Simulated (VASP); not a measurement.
Set up this calculation in VASP 6.6.1, as the native input.

* Task: single point
* Functional: PBEsol
* Potentials or basis: VASP PAW PBE potentials, release 64 (Ra_sv, H)
* Cutoff: 500 eV
* k mesh: 6 × 6 × 6
* Occupations: fermi-dirac, width 0.005 eV
* Spin: no spin polarisation
* Dipole correction: no
* Further INCAR settings: ALGO = Normal; EDIFF = 1e-06; NBANDS = 13

The structure of RaH2 lies in POSCAR:

```
RaH2
1.0
    0.0000000000      3.2281081381      3.2281081381
    3.2281081381      0.0000000000      3.2281081381
    3.2281081381      3.2281081381      0.0000000000
Ra H
1 2
Direct
    0.0000000000      0.0000000000      0.0000000000
    0.2500000000      0.2500000000      0.2500000000
    0.7500000000      0.7500000000      0.7500000000
```

One way to write it, as run:

INCAR

```
PREC = Accurate
ENCUT = 500
EDIFF = 1E-6
ISMEAR = -1
SIGMA = 0.005
LREAL = F
LASPH = T
NELM = 120
ALGO = Normal
ISIF = 2
LWAVE = F
LCHARG = F
GGA = PS
NBANDS = 13
GGA_COMPAT = F
```

KPOINTS

```
regular mesh
0
Gamma
  6 6 6
```

Potentials or basis: VASP PAW PBE potentials, release 64 (Ra_sv, H).

Run with:

```console
$ cat potpaw_PBE.64/Ra_sv/POTCAR potpaw_PBE.64/H/POTCAR > POTCAR
$ mpirun -np 1 vasp_std > vasp.out
```

Results of the run:

The pressure is -0.1 GPa and the band gap on the k mesh is 1.34 eV (least direct gap 1.48 eV).

Caveat: the PAW data sets were made with another functional, which shifts forces and pressure a little; spin-orbit coupling is left out, which moves the levels of the heavy elements.

It took 24 s on 1 thread of Intel(R) Xeon(R) Platinum 8488C (Sapphire Rapids) (shared host), peak memory 0.21 GiB.
